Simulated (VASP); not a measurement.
## ScS4: single point with PBE

Crystal: ScS4.

```xyz
5
Lattice="4.8848 0.0000 0.0000 0.0000 4.8848 0.0000 0.0000 0.0000 4.8848" Properties=species:S:1:pos:R:3 pbc="T T T"
Sc    0.0000    0.0000    0.0000
S     2.4424    0.0000    0.0000
S     0.0000    2.4424    0.0000
S     0.0000    0.0000    2.4424
S     2.4424    2.4424    2.4424
```

The cell was generated, and may not be a known phase.

| Quantity | Value |
| --- | --- |
| Program | VASP 6.6.1 |
| Task | single point |
| Functional | PBE |
| Potentials or basis | VASP PAW PBE potentials, release 64 (Sc_sv, S) |
| Cutoff | 520 eV |
| k mesh | 4 × 4 × 4 |
| Occupations | gaussian, width 0.1 eV |
| Spin | no spin polarisation |
| Dipole correction | no |
| Further INCAR settings | ALGO = Normal; EDIFF = 1e-07; NBANDS = 26 |

| Property | Result |
| --- | --- |
| Pressure | 0.5 GPa |
| Band gap on the k mesh | zero (an odd number of electrons rules out a gap without spin polarisation) |

Levels at points of the mesh, in eV from the Fermi level:
| k point | band 15 | band 16 | band 17 | band 18 | band 19 | band 20 |
| --- | --- | --- | --- | --- | --- | --- |
| (0.00, 0.00, 0.00) | -0.53 | -0.53 | -0.53 | 0.90 | 0.90 | 0.90 |
| (0.50, 0.00, 0.00) | -0.93 | -0.93 | -0.10 | -0.10 | -0.01 | -0.01 |
| (0.50, 0.50, 0.00) | -1.61 | -1.61 | -0.97 | 0.52 | 0.52 | 0.58 |
| (0.50, 0.50, 0.50) | 0.27 | 0.27 | 0.27 | 0.61 | 0.61 | 0.61 |

Wall time 20 s on 1 thread of Intel(R) Xeon(R) 6975P-C (Granite Rapids), with other jobs on the host, peak memory 0.2 GiB.

Caveat: an odd number of electrons without spin polarisation forces a metal; a magnetic or distorted state may lie lower.
